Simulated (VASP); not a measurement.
# TiPt3 (Pm-3m) in VASP: single point with r2SCAN

Aim: the single point of TiPt3 with r2SCAN.

Program: VASP 6.6.1. These are calculated values, not measurements. Logs are shortened: lines on timing, memory, paths and dates and some standing lists are left out, and cuts for length are marked.

**1. The cell of the first run**

It takes space group Pm-3m (No. 221, cubic). Conventional cell: a = 3.897 Å, b = 3.897 Å, c = 3.897 Å, α = 90.00°, β = 90.00°, γ = 90.00°. Within 3.6 Å of Ti (site symmetry m-3m) lie 12 Pt at 2.76 Å. Within 3.6 Å of Pt (site symmetry 4/mmm) lie 4 Ti at 2.76 Å and 8 Pt at 2.76 Å.

**2. Single point, r2SCAN**

The input, POSCAR:

```
TiPt3
1.0
    3.8970000000      0.0000000000      0.0000000000
    0.0000000000      3.8970000000      0.0000000000
    0.0000000000      0.0000000000      3.8970000000
Ti Pt
1 3
Direct
    0.0000000000      0.0000000000      0.0000000000
    0.0000000000      0.5000000000      0.5000000000
    0.5000000000      0.0000000000      0.5000000000
    0.5000000000      0.5000000000      0.0000000000
```

The input, INCAR.step1:

```
PREC = Accurate ; ENCUT = 550
ISMEAR = 1 ; SIGMA = 0.05
LREAL = False ; LASPH = True
NELM = 120 ; NBANDS = 29
GGA = PE ; ALGO = Normal
EDIFF = 1E-5 ; LWAVE = True
LCHARG = False ; GGA_COMPAT = False
```

The input, INCAR.step2:

```
PREC = Accurate ; ENCUT = 550
EDIFF = 1E-6 ; ISMEAR = 1
SIGMA = 0.05 ; LREAL = False
LASPH = True ; NELM = 120
ALGO = Normal ; ISIF = 2
LWAVE = False ; LCHARG = False
METAGGA = R2SCAN ; LMIXTAU = True
NBANDS = 29 ; ISTART = 1
GGA_COMPAT = False
```

The input, KPOINTS:

```
regular mesh
0
Gamma
  5 5 5
```

Potentials or basis: VASP PAW PBE potentials, release 64 (Ti_sv, Pt).

Launch:

```bash
$ cat potpaw_PBE.64/Ti_sv/POTCAR potpaw_PBE.64/Pt/POTCAR > POTCAR
$ cp INCAR.step1 INCAR
$ mpirun -np 1 vasp_std > vasp.out
$ cp INCAR.step2 INCAR
$ mpirun -np 1 vasp_std > vasp.out
```

OUTCAR:

```text
PREC = Accurate
   ENCUT = 550
   EDIFF = 1E-6
   ISMEAR = 1
   LREAL = False
   LASPH = True
   NELM = 120
   ISIF = 2
   METAGGA = R2SCAN
   ISTART = 1

 ion  position               nearest neighbor table
   1  0.000  0.000  0.000-   2 2.76   3 2.76   4 2.76   2 2.76   3 2.76   2 2.76   4 2.76   2 2.76
                             3 2.76   4 2.76   3 2.76   4 2.76
   2  0.000  0.500  0.500-   1 2.76   3 2.76   4 2.76   1 2.76   4 2.76   1 2.76   3 2.76   1 2.76
                             3 2.76   4 2.76   4 2.76   3 2.76
   3  0.500  0.000  0.500-   1 2.76   2 2.76   4 2.76   1 2.76   4 2.76   2 2.76   4 2.76   4 2.76
                             1 2.76   2 2.76   1 2.76   2 2.76
   4  0.500  0.500  0.000-   1 2.76   2 2.76   3 2.76   2 2.76   3 2.76   1 2.76   3 2.76   3 2.76
                             1 2.76   2 2.76   2 2.76   1 2.76

  LATTYP: Found a simple cubic cell.
 ALAT       =     3.8970000000

  Lattice vectors:

 A1 = (   3.8970000000,   0.0000000000,   0.0000000000)
 A2 = (   0.0000000000,   3.8970000000,   0.0000000000)
 A3 = (   0.0000000000,   0.0000000000,   3.8970000000)

Analysis of symmetry for initial positions (statically):
=====================================================================
 Subroutine PRICEL returns:
 Original cell was already a primitive cell.

 Routine SETGRP: Setting up the symmetry group for a
 simple cubic supercell.

 Subroutine GETGRP returns: Found 48 space group operations
 (whereof 48 operations were pure point group operations)
 out of a pool of 48 trial point group operations.

The static configuration has the point symmetry O_h .

Analysis of symmetry for dynamics (positions and initial velocities):
=====================================================================
 Subroutine PRICEL returns:
 Original cell was already a primitive cell.

 Routine SETGRP: Setting up the symmetry group for a
 simple cubic supercell.

 Subroutine GETGRP returns: Found 48 space group operations
 (whereof 48 operations were pure point group operations)
 out of a pool of 48 trial point group operations.

The dynamic configuration has the point symmetry O_h .

 Subroutine INISYM returns: Found 48 space group operations
 (whereof 48 operations are pure point group operations),
 and found     1 'primitive' translations

----------------------------------------------------------------------------------------

                                     Primitive cell

  volume of cell :      59.1822

  direct lattice vectors                    reciprocal lattice vectors
     3.897000000  0.000000000  0.000000000     0.256607647  0.000000000  0.000000000
     0.000000000  3.897000000  0.000000000     0.000000000  0.256607647  0.000000000
     0.000000000  0.000000000  3.897000000     0.000000000  0.000000000  0.256607647

  length of vectors
     3.897000000  3.897000000  3.897000000     0.256607647  0.256607647  0.256607647

  position of ions in fractional coordinates (direct lattice)
     0.000000000  0.000000000  0.000000000
     0.000000000  0.500000000  0.500000000
     0.500000000  0.000000000  0.500000000
     0.500000000  0.500000000  0.000000000

  ion indices of the primitive-cell ions
   primitive index   ion index
                 1           1
                 2           2
                 3           3
                 4           4

----------------------------------------------------------------------------------------

 KPOINTS: regular mesh

Automatic generation of k-mesh.
 Grid dimensions read from file:
 generate k-points for:    5    5    5

 Generating k-lattice:

  Cartesian coordinates                     Fractional coordinates (reciprocal lattice)
     0.051321529  0.000000000  0.000000000     0.200000000  0.000000000  0.000000000
     0.000000000  0.051321529  0.000000000     0.000000000  0.200000000  0.000000000
     0.000000000  0.000000000  0.051321529     0.000000000  0.000000000  0.200000000

  Length of vectors
     0.051321529  0.051321529  0.051321529

  Shift w.r.t. Gamma in fractional coordinates (k-lattice)
     0.000000000  0.000000000  0.000000000

 Subroutine IBZKPT returns following result:
 ===========================================

 Found     10 irreducible k-points:

 Following reciprocal coordinates:
            Coordinates               Weight
  0.000000  0.000000  0.000000      1.000000
  0.200000  0.000000  0.000000      6.000000
  0.400000  0.000000  0.000000      6.000000
  0.200000  0.200000  0.000000     12.000000
  0.400000  0.200000  0.000000     24.000000
  0.400000  0.400000  0.000000     12.000000
  0.200000  0.200000  0.200000      8.000000
  0.400000  0.200000  0.200000     24.000000
  0.400000  0.400000  0.200000     24.000000
  0.400000  0.400000  0.400000      8.000000
   k-points           NKPTS =     10   k-points in BZ     NKDIM =     10   number of bands    NBANDS=     29
   number of dos      NEDOS =    301   number of ions     NIONS =      4
   total plane-waves  NPLWV =  27000
   dimension x,y,z NGX =    30 NGY =   30 NGZ =   30
   dimension x,y,z NGXF=    60 NGYF=   60 NGZF=   60
   ions per type =               1   3
   NGX,Y,Z   is equivalent  to a cutoff of  12.80, 12.80, 12.80 a.u.
   NGXF,Y,Z  is equivalent  to a cutoff of  25.60, 25.60, 25.60 a.u.
 SYSTEM =  unknown system
   PREC   = accura    normal or accurate (medium, high low for compatibility)
   ISTART =      1    job   : 0-new  1-cont  2-samecut
   ICHARG =      0    charge: 1-file 2-atom 10-const
   ISPIN  =      1    spin polarized calculation?
   LNONCOLLINEAR =      F non collinear calculations
   LSORBIT =      F    spin-orbit coupling
   LASPH  =      T    aspherical Exc in radial PAW
   ENCUT  =  550.0 eV  40.42 Ry    6.36 a.u.   7.45  7.45  7.45*2*pi/ulx,y,z
   NELM   =    120;   NELMIN=  2; NELMDL=  0     # of ELM steps
   EDIFF  = 0.1E-05   stopping-criterion for ELM
   LREAL  =      F    real-space projection
   EDIFFG = 0.1E-04   stopping-criterion for IOM
   NSW    =      0    number of steps for IOM
   IBRION =     -1    ionic relax: 0-MD 1-quasi-New 2-CG
   NFREE  =      0    steps in history (QN), initial steepest desc. (CG)
   ISIF   =      2    stress and relaxation
   ISYM   =      2    0-nonsym 1-usesym 2-fastsym
   POTIM  = 0.5000    time-step for ionic-motion
   TEBEG  =    0.0;   TEEND  =   0.0 temperature during run
   PSTRESS=    0.0 pullay stress
   NELECT =      42.0000    total number of electrons
   NUPDOWN=      -1.0000    fix difference up-down
   EMIN   =  10.00;   EMAX   =-10.00  energy-range for DOS
   EFERMI =   0.00;   METHOD = LEGACY
   ISMEAR =     1;   SIGMA  =   0.05  broadening in eV -4-tet -1-fermi 0-gaus
   EFERMI_NEDOS =   21; number of points for ismear=-14 and -15
   IALGO  =     38    algorithm
   IMIX   =      4    mixing-type and parameters
     AMIX     =   0.40;   BMIX     =  1.00
     AMIX_MAG =   1.60;   BMIX_MAG =  1.00
  volume/ion in A,a.u.               =      14.80        99.85
  Fermi-wavevector in a.u.,A,eV,Ry     =   1.460251  2.759474 29.012153  2.132333
  Thomas-Fermi vector in A             =   2.576723
   LORBIT       =      0    0 simple, 1 ext, 2 COOP (PROOUT), +10 PAW based schemes
   METAGGA = R2SCAN    functional components
   LHFCALC =     F    Hartree Fock is set to
   AEXX    =    0.0000 exact exchange contribution
   IVDW    =     0    specifies the selected vdW correction
   LEPSILON=     F    determine dielectric tensor
   LRPA    =     F    only Hartree local field effects (RPA)
 non-spin polarized calculation
 Methfessel and Paxton  Order N= 1 SIGMA  =   0.05
  energy-cutoff  :      550.00
  volume of cell :       59.18
 maximum number of plane-waves:      1763
 NGX is ok and might be reduce to    30

 number of electron      41.9999997 magnetization

 Free energy of the ion-electron system (eV)
  ---------------------------------------------------
  ext. energy  EPLUGINS =         0.00000000
  ---------------------------------------------------
  free energy    TOTEN  =      -171.10461428 eV

  energy without entropy =     -171.10247269  energy(sigma->0) =     -171.10390041

 E-fermi :  11.7677     XC(G=0): -14.4379

 val. band max:       11.7433515109   @ k =   0.4000   0.0000   0.0000
 cond. band min:      11.7731482705   @ k =   0.0000   0.0000   0.0000
 fundamental gap:      0.0297967596
 Fermi energy:        11.7676966564

 k-point     1 :       0.0000    0.0000    0.0000
  band No.  band energies     occupation
      1     -48.8677      2.00000
      2     -24.0444      2.00000
      3     -24.0444      2.00000
      4     -24.0444      2.00000
      5       1.1064      2.00000
      6       4.0200      2.00000
[... 21 lines left out ...]
     28      13.8682      0.00000
     29      20.5495      0.00000

 k-point     2 :       0.2000    0.0000    0.0000
  band No.  band energies     occupation
      1     -48.8671      2.00000
      2     -24.0546      2.00000
      3     -24.0461      2.00000
      4     -24.0461      2.00000
      5       1.6500      2.00000
      6       4.3517      2.00000
[... 21 lines left out ...]
     28      15.9915      0.00000
     29      19.7963      0.00000

 k-point     3 :       0.4000    0.0000    0.0000
  band No.  band energies     occupation
      1     -48.8660      2.00000
      2     -24.0711      2.00000
      3     -24.0487      2.00000
      4     -24.0487      2.00000
      5       3.0002      2.00000
      6       4.6795      2.00000
[... 21 lines left out ...]
     28      18.8006      0.00000
     29      18.9994      0.00000

 k-point     4 :       0.2000    0.2000    0.0000
  band No.  band energies     occupation
      1     -48.8666      2.00000
      2     -24.0575      2.00000
      3     -24.0519      2.00000
      4     -24.0476      2.00000
      5       2.1532      2.00000
      6       4.6699      2.00000
[... 149 lines left out ...]
     28      16.8679      0.00000
     29      17.9825      0.00000

 k-point     9 :       0.4000    0.4000    0.2000
  band No.  band energies     occupation
      1     -48.8653      2.00000
      2     -24.0641      2.00000
      3     -24.0614      2.00000
      4     -24.0542      2.00000
      5       4.1105      2.00000
      6       4.7910      2.00000
[... 21 lines left out ...]
     28      15.6733      0.00000
     29      18.4670      0.00000

 k-point    10 :       0.4000    0.4000    0.4000
  band No.  band energies     occupation
      1     -48.8654      2.00000
      2     -24.0606      2.00000
      3     -24.0574      2.00000
      4     -24.0574      2.00000
      5       3.9126      2.00000
      6       4.2826      2.00000
[... 21 lines left out ...]
     28      14.0059      0.00000
     29      17.8051      0.00000

------------------------ aborting loop because EDIFF is reached ----------------------------------------

  FORCE on cell =-STRESS in cart. coord.  units (eV):
  Direction    XX          YY          ZZ          XY          YZ          ZX
  --------------------------------------------------------------------------------------
  -------------------------------------------------------------------------------------
  Total        2.0693614      2.0693614      2.0693614      0.0000000      0.0000000     -0.0000000
  in kB       56.0216247     56.0216247     56.0216247      0.0000000      0.0000000     -0.0000000
  external PRESSURE =      56.0216247 kB  Pullay stress =       0.0000000 kB

 VOLUME and BASIS-vectors are now :
 -----------------------------------------------------------------------------
  energy-cutoff  :      550.00
  volume of cell :       59.18
      direct lattice vectors                 reciprocal lattice vectors
     3.897000000  0.000000000  0.000000000     0.256607647  0.000000000  0.000000000
     0.000000000  3.897000000  0.000000000     0.000000000  0.256607647  0.000000000
     0.000000000  0.000000000  3.897000000     0.000000000  0.000000000  0.256607647

 POSITION                                       TOTAL-FORCE (eV/Angst)
 -----------------------------------------------------------------------------------
      0.00000      0.00000      0.00000         0.000000      0.000000      0.000000
      0.00000      1.94850      1.94850         0.000000      0.000000      0.000000
      1.94850      0.00000      1.94850         0.000000      0.000000      0.000000
      1.94850      1.94850      0.00000         0.000000      0.000000      0.000000
 -----------------------------------------------------------------------------------
    total drift:                                0.000000      0.000000     -0.000000

  FREE ENERGIE OF THE ION-ELECTRON SYSTEM (eV)
  ---------------------------------------------------
  free  energy   TOTEN  =      -171.1046142764 eV

  energy  without entropy=     -171.1024726918  energy(sigma->0) =     -171.10390041
```

Run time: 1.9 min. Hardware: 1 thread of Intel Xeon 8481C, shared host; peak memory 0.18 GiB.

Results:

| Item | Value |
| --- | --- |
| Free energy | -171.1046 eV |
| Pressure | 5.6 GPa |
| Band gap on the k mesh | zero (bands 21 and 22 overlap by 1.54 eV) |

Caveat: the cell stands under pressure; the PAW data sets were made with another functional, which shifts forces and pressure a little; spin-orbit coupling is left out, which moves the levels of the heavy elements.

The gap in the log of VASP goes by the Fermi energy; the results here count the filled bands.